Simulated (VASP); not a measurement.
# Ho2O (I4/mmm) in VASP: relaxation of cell and atoms with PBE

Aim: the relaxation of cell and atoms of Ho2O with PBE.

Everything below comes from runs of VASP 6.6.1. Logs are shortened: lines on timing, memory, paths and dates and some standing lists are left out, and cuts for length are marked.

## Step 1: The cell of the first run

The structure is tetragonal, space group I4/mmm (No. 139). The conventional cell has a = 4.723 Å, b = 4.723 Å, c = 5.088 Å, α = 90.00°, β = 90.00°, γ = 90.00°. Ho (site symmetry mmm) has 2 O at 2.36 Å and 2 Ho at 2.54 Å within 3.1 Å. O (site symmetry 4/mmm) has 4 Ho at 2.36 Å within 3.1 Å.

The cell was generated, and may not be a known phase.

## Step 2: Relaxation of cell and atoms, PBE

Input file INCAR:

```
SYSTEM = Ho2O
PREC     = Accurate       ! precision mode
ENCUT    = 600            ! plane-wave cutoff, eV
EDIFF    = 1E-7           ! SCF threshold, eV
ISMEAR   = 0              ! smearing method
SIGMA    = 0.2            ! smearing width, eV
LREAL    = .FALSE.        ! projectors in reciprocal space
LASPH    = .TRUE.         ! aspherical terms in the spheres
NELM     = 200            ! most SCF steps
ALGO     = Normal         ! electronic algorithm
ISIF     = 3              ! what is computed and relaxed
LWAVE    = .FALSE.        ! write WAVECAR
LCHARG   = .FALSE.        ! write CHGCAR
GGA      = PE             ! functional
IBRION   = 2              ! ionic algorithm
NSW      = 36             ! ionic steps
EDIFFG   = -0.08          ! ionic threshold
GGA_COMPAT= .FALSE.      
NELMIN   = 4            
LMAXMIX  = 6              ! l up to which the mixer works
```

Input file KPOINTS:

```
Automatic mesh
0
G
  6 6 6
  0 0 0
```

Input file POSCAR:

```
Ho2O
1.0
   -2.3613765300      2.3613765300      2.5439902400
    2.3613765300     -2.3613765300      2.5439902400
    2.3613765300      2.3613765300     -2.5439902400
Ho O
2 1
Direct
    0.5000000000      0.0000000000      0.5000000000
    0.0000000000      0.5000000000      0.5000000000
    0.0000000000      0.0000000000      0.0000000000
```

Potentials or basis: VASP PAW PBE potentials, release 64 (Ho_3, O), 4f in core.

On the command line:

```bash
$ cat potpaw_PBE.64/Ho_3/POTCAR potpaw_PBE.64/O/POTCAR > POTCAR
$ mpirun -np 1 vasp_std > vasp.out
```

OUTCAR:

```text
SYSTEM = Ho2O
   PREC = Accurate
   ENCUT = 600
   EDIFF = 1E-7
   ISMEAR = 0
   LREAL = .FALSE.
   LASPH = .TRUE.
   NELM = 200
   ISIF = 3
   GGA = PE
   IBRION = 2
   NSW = 36
   EDIFFG = -0.08
   NELMIN = 4

 ion  position               nearest neighbor table
   1  0.500  0.000  0.500-   3 2.36   3 2.36   2 2.54   2 2.54   2 3.34   2 3.34   2 3.34   2 3.34

   2  0.000  0.500  0.500-   3 2.36   3 2.36   1 2.54   1 2.54   1 3.34   1 3.34   1 3.34   1 3.34

   3  0.000  0.000  0.000-   1 2.36   2 2.36   2 2.36   1 2.36

  LATTYP: Found a body centered tetragonal cell.
 ALAT       =     4.7227530600
 C/A-ratio  =     1.0773335839

  Lattice vectors:

 A1 = (  -2.3613765300,   2.3613765300,   2.5439902400)
 A2 = (   2.3613765300,  -2.3613765300,   2.5439902400)
 A3 = (   2.3613765300,   2.3613765300,  -2.5439902400)

Analysis of symmetry for initial positions (statically):
=====================================================================
 Subroutine PRICEL returns:
 Original cell was already a primitive cell.

 Routine SETGRP: Setting up the symmetry group for a
 body centered tetragonal supercell.

 Subroutine GETGRP returns: Found 16 space group operations
 (whereof 16 operations were pure point group operations)
 out of a pool of 16 trial point group operations.

The static configuration has the point symmetry D_4h.

Analysis of symmetry for dynamics (positions and initial velocities):
=====================================================================
 Subroutine PRICEL returns:
 Original cell was already a primitive cell.

 Routine SETGRP: Setting up the symmetry group for a
 body centered tetragonal supercell.

 Subroutine GETGRP returns: Found 16 space group operations
 (whereof 16 operations were pure point group operations)
 out of a pool of 16 trial point group operations.

The dynamic configuration has the point symmetry D_4h.

 Subroutine INISYM returns: Found 16 space group operations
 (whereof 16 operations are pure point group operations),
 and found     1 'primitive' translations

----------------------------------------------------------------------------------------

                                     Primitive cell

  volume of cell :      56.7422

  direct lattice vectors                    reciprocal lattice vectors
    -2.361376530  2.361376530  2.543990240     0.000000000  0.211740904  0.196541635
     2.361376530 -2.361376530  2.543990240     0.211740904  0.000000000  0.196541635
     2.361376530  2.361376530 -2.543990240     0.211740904  0.211740904  0.000000000

  length of vectors
     4.198104879  4.198104879  4.198104879     0.288899333  0.288899333  0.299446857
[... 68 lines left out ...]
   dimension x,y,z NGX =    36 NGY =   36 NGZ =   36
   dimension x,y,z NGXF=    72 NGYF=   72 NGZF=   72
   ions per type =               2   1
   NGX,Y,Z   is equivalent  to a cutoff of  14.26, 14.26, 14.26 a.u.
   NGXF,Y,Z  is equivalent  to a cutoff of  28.51, 28.51, 28.51 a.u.
 SYSTEM =  Ho2O
   PREC   = accura    normal or accurate (medium, high low for compatibility)
   ISTART =      0    job   : 0-new  1-cont  2-samecut
   ICHARG =      2    charge: 1-file 2-atom 10-const
   ISPIN  =      1    spin polarized calculation?
   LNONCOLLINEAR =      F non collinear calculations
   LSORBIT =      F    spin-orbit coupling
   LASPH  =      T    aspherical Exc in radial PAW
   ENCUT  =  600.0 eV  44.10 Ry    6.64 a.u.   8.38  8.38  8.38*2*pi/ulx,y,z
   NELM   =    200;   NELMIN=  4; NELMDL= -5     # of ELM steps
   EDIFF  = 0.1E-06   stopping-criterion for ELM
   LREAL  =      F    real-space projection
   EDIFFG = -.8E-01   stopping-criterion for IOM
   NSW    =     36    number of steps for IOM
   IBRION =      2    ionic relax: 0-MD 1-quasi-New 2-CG
   NFREE  =      1    steps in history (QN), initial steepest desc. (CG)
   ISIF   =      3    stress and relaxation
   ISYM   =      2    0-nonsym 1-usesym 2-fastsym
   POTIM  = 0.5000    time-step for ionic-motion
   TEBEG  =    0.0;   TEEND  =   0.0 temperature during run
   PSTRESS=    0.0 pullay stress
   NELECT =      24.0000    total number of electrons
   NUPDOWN=      -1.0000    fix difference up-down
   EMIN   =  10.00;   EMAX   =-10.00  energy-range for DOS
   EFERMI =   0.00;   METHOD = LEGACY
   ISMEAR =     0;   SIGMA  =   0.20  broadening in eV -4-tet -1-fermi 0-gaus
   EFERMI_NEDOS =   21; number of points for ismear=-14 and -15
   IALGO  =     38    algorithm
   IMIX   =      4    mixing-type and parameters
     AMIX     =   0.40;   BMIX     =  1.00
     AMIX_MAG =   1.60;   BMIX_MAG =  1.00
  volume/ion in A,a.u.               =      18.91       127.64
  Fermi-wavevector in a.u.,A,eV,Ry     =   1.228881  2.322249 20.546828  1.510149
  Thomas-Fermi vector in A             =   2.363790
   LORBIT       =      0    0 simple, 1 ext, 2 COOP (PROOUT), +10 PAW based schemes
   GGA     = PE    functional components
   LHFCALC =     F    Hartree Fock is set to
   AEXX    =    0.0000 exact exchange contribution
   IVDW    =     0    specifies the selected vdW correction
   LEPSILON=     F    determine dielectric tensor
   LRPA    =     F    only Hartree local field effects (RPA)
 conjugate gradient relaxation of ions
 non-spin polarized calculation
 Gauss-broadening in eV      SIGMA  =   0.20
  energy-cutoff  :      600.00
  volume of cell :       56.74
 maximum number of plane-waves:      1911
 NGX is ok and might be reduce to    36
   NGX = 17   NGY = 17   NGZ = 17

--------------------------------------- Ionic step        1  -------------------------------------------

 number of electron      23.9999999 magnetization

 Free energy of the ion-electron system (eV)
  ---------------------------------------------------
  ext. energy  EPLUGINS =         0.00000000
  ---------------------------------------------------
  free energy    TOTEN  =       -14.69782716 eV

  energy without entropy =      -14.63728033  energy(sigma->0) =      -14.66755375

 E-fermi :   4.3290     XC(G=0): -10.8067

 val. band max:        4.2869355782   @ k =   0.3333   0.1667   0.1667
 cond. band min:       4.3495835582   @ k =  -0.1667  -0.3333   0.1667
 fundamental gap:      0.0626479801
 Fermi energy:         4.3289827138

 k-point     1 :       0.0000    0.0000    0.0000
  band No.  band energies     occupation
      1     -21.8738      2.00000
      2     -19.5437      2.00000
      3     -19.5437      2.00000
      4     -19.3802      2.00000
      5     -19.3802      2.00000
      6     -17.6275      2.00000
[... 668 lines left out ...]
--------------------------------------- Ionic step        7  -------------------------------------------

 number of electron      23.9999998 magnetization

 Free energy of the ion-electron system (eV)
  ---------------------------------------------------
  ext. energy  EPLUGINS =         0.00000000
  ---------------------------------------------------
  free energy    TOTEN  =       -17.71991045 eV

  energy without entropy =      -17.65264711  energy(sigma->0) =      -17.68627878

 E-fermi :   2.9653     XC(G=0):  -9.6162

 val. band max:        2.9566174508   @ k =  -0.1667   0.1667   0.1667
 cond. band min:       2.9673758610   @ k =  -0.1667   0.3333   0.1667
 fundamental gap:      0.0107584102
 Fermi energy:         2.9652632110

 k-point     1 :       0.0000    0.0000    0.0000
  band No.  band energies     occupation
      1     -21.7228      2.00000
      2     -21.7228      2.00000
      3     -21.3959      2.00000
      4     -21.2904      2.00000
      5     -21.0376      2.00000
      6     -21.0376      2.00000
[... 477 lines left out ...]
  FREE ENERGIE OF THE ION-ELECTRON SYSTEM (eV)
  ---------------------------------------------------
  free  energy   TOTEN  =       -17.7199104522 eV

  energy  without entropy=      -17.6526471138  energy(sigma->0) =      -17.68627878

 reached required accuracy - stopping structural energy minimisation
```

OSZICAR:

```text
N       E                     dE             d eps       ncg     rms          rms(c)
DAV:   1     0.177439904693E+03    0.17744E+03   -0.11674E+04  1104   0.163E+03
DAV:   2     0.539368852716E+00   -0.17690E+03   -0.17465E+03  1552   0.577E+02
DAV:   3    -0.156024212921E+02   -0.16142E+02   -0.15583E+02  1592   0.105E+02
DAV:   4    -0.161694256533E+02   -0.56700E+00   -0.55034E+00  1368   0.192E+01
[... 81 lines left out ...]
DAV:   5    -0.177199073118E+02   -0.59486E-05   -0.98853E-04  1424   0.287E-01    0.127E-01
DAV:   6    -0.177199149292E+02   -0.76175E-05   -0.15406E-04  1608   0.122E-01    0.195E-02
DAV:   7    -0.177199117395E+02    0.31897E-05   -0.48033E-05  1624   0.412E-02    0.897E-03
DAV:   8    -0.177199105119E+02    0.12276E-05   -0.35618E-06  1648   0.158E-02    0.174E-03
DAV:   9    -0.177199104522E+02    0.59732E-07   -0.15033E-07   800   0.445E-03
   7 F= -.17719910E+02 E0= -.17686279E+02  d E =-.149173E-01
```

Run time: 5.7 min. Hardware: 1 thread of Intel Xeon 6975P-C (Granite Rapids), shared host; peak memory 0.23 GiB.

What came out:

```
Free energy                           : -17.7199 eV
Relaxed volume                        : 24.53 Å³/atom
Relaxed cell                          : a = 4.803 Å, b = 4.803 Å, c = 4.803 Å, α = 123.61°, β = 123.61°, γ = 83.85°
Space group after relaxing (to 0.1 Å) : I4/mmm (No. 139)
Energy gained by relaxing             : 1007.4 meV/atom
Ionic steps                           : 7
Pressure after relaxing               : 0.0 GPa
Band gap on the k mesh                : zero (bands 12 and 13 overlap by 0.89 eV)
```

The path:
```
step  energy change (eV)  largest force (eV/Å)  pressure (GPa)  volume (Å³)
   1              0.0000                0.0000           14.11        56.74
   2             -2.9338                0.0000            2.90        69.10
   3             -3.0001                0.0000            2.46        70.80
   4             -2.9357                0.0000            1.93        74.01
   5             -3.0072                0.0000            2.27        71.74
   6             -3.0046                0.0000           -2.25        75.67
   7             -3.0221                0.0000           -0.03        73.59
```

Final structure:
```xyz
3
Lattice="-2.2691 2.2691 3.5733 2.2691 -2.2691 3.5733 2.2691 2.2691 -3.5733" Properties=species:S:1:pos:R:3 pbc="T T T"
Ho    0.0000    2.2691    0.0000
Ho    2.2691    0.0000    0.0000
O     0.0000    0.0000    0.0000
```

Levels at points of the mesh, in eV from the Fermi level:
```
           k point  band 9  band 10  band 11  band 12  band 13  band 14  band 15  band 16
(0.00, 0.00, 0.00)   -3.88    -3.82    -3.82    -0.70    -0.68    -0.25    -0.25     5.23
(0.50, 0.00, 0.00)   -4.58    -4.18    -1.00    -0.84     1.21     1.29     2.08     2.51
(0.50, 0.50, 0.00)   -6.26    -4.98    -1.14    -0.20     0.98     1.01     1.19     3.04
(0.50, 0.50, 0.50)   -3.87    -3.87    -2.32    -0.28     0.53     1.17     2.61     2.61
```

Caveat: the volume moved by over 15 % at a fixed basis, so the end points are rough; spin-orbit coupling is left out, which moves the levels of the heavy elements; the 4f electrons are frozen in the core, so they carry no moment and show no levels; the run has no spin polarisation. Spin polarisation is off, so any magnetic state and its effect on volume and gap are missing.
